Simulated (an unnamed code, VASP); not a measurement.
## AlAs: VASP beside the unnamed code

INCAR

```
  PREC = Accurate
  ENCUT = 500
  EDIFF = 1E-6
  ISMEAR = 0
  SIGMA = 0.05
  LREAL = F
  LASPH = T
  NELM = 120
  ALGO = Normal
  ISIF = 2
  LWAVE = F
  LCHARG = F
  GGA = PE
  NBANDS = 11
  GGA_COMPAT = F
```

The input KPOINTS:

```
Automatic mesh
0
Gamma
  8 8 8
```

The input POSCAR:

```
AlAs
1.0
    0.0000000000      2.8399154745      2.8399154745
    2.8399154745      0.0000000000      2.8399154745
    2.8399154745      2.8399154745      0.0000000000
Al As
1 1
Direct
    0.0000000000      0.0000000000      0.0000000000
    0.7500000000      0.7500000000      0.7500000000
```

Input for the unnamed code:

```yaml
crystal:
  lattice:
    - [0.0, 2.8399154745, 2.8399154745]
    - [2.8399154745, 0.0, 2.8399154745]
    - [2.8399154745, 2.8399154745, 0.0]
  atoms:
    - { symbol: Al, position: [0.0, 0.0, 0.0] }
    - { symbol: As, position: [0.75, 0.75, 0.75] }
basis:
  ecutwfc: 420
kpoints:
  mp_grid: { grid: [8, 8, 8] }
hamiltonian:
  xc: pbe
  pseudopotentials: { kind: paw, paw: { folder: soft_1 } }
scf:
  occupations: { method: gaussian, width: 0.05 }
output:
  forces: true
  stress: true
  eigenvalues: true
```

Change from the starting cell: mode 4 frozen in at +0.000 Å, equal normal strain along x, y and z -0.0083.

Alike in both runs: task single point; functional PBE; k mesh 8 × 8 × 8; occupations gaussian, width 0.05 eV; no spin polarisation.

|  | VASP | unnamed code |
| --- | --- | --- |
| version | VASP 6.6.1 | unnamed code |
| potentials or method | VASP PAW PBE potentials, release 64 (Al, As), cutoff 500 eV | scalar-relativistic, plane waves, PAW |
| valence electrons in the cell | 8 | 18 |

The unnamed code gave:

- gap on the k mesh at the Fermi level (eV): 1.46
- least direct gap on the mesh (eV): 1.98
- pressure (GPa): 1.8

**Question.** Which values does VASP return?

**Answer.** gap on the k mesh at the Fermi level (eV): 1.45; least direct gap on the mesh (eV): 1.98; pressure (GPa): 2.0.

With one functional, cell and mesh, what is left measures potentials, basis and numerics. VASP's potentials hold 8 valence electrons a cell and the unnamed code's 18, so a difference there can come from the potentials and not from the codes.

How long it took:

|  | VASP | unnamed code |
| --- | --- | --- |
| wall time | not given | 3.7 s |
| run on | 1 core | 1 thread |
| processor | Intel Xeon 6975P-C (Granite Rapids) | Arm Neoverse N1 |
| launch command | `mpirun -np 1 vasp_std > vasp.out` | `dft run input.yaml --threads 1 --pin off --max-ram 2048MiB --backend cpu --events-out ev --progress --plain --runs-dir out` |

Each run was timed once on a shared host, so it is rough. A time includes anything else that the run computed. The unnamed code was a development build. These times show the scale of the cost.
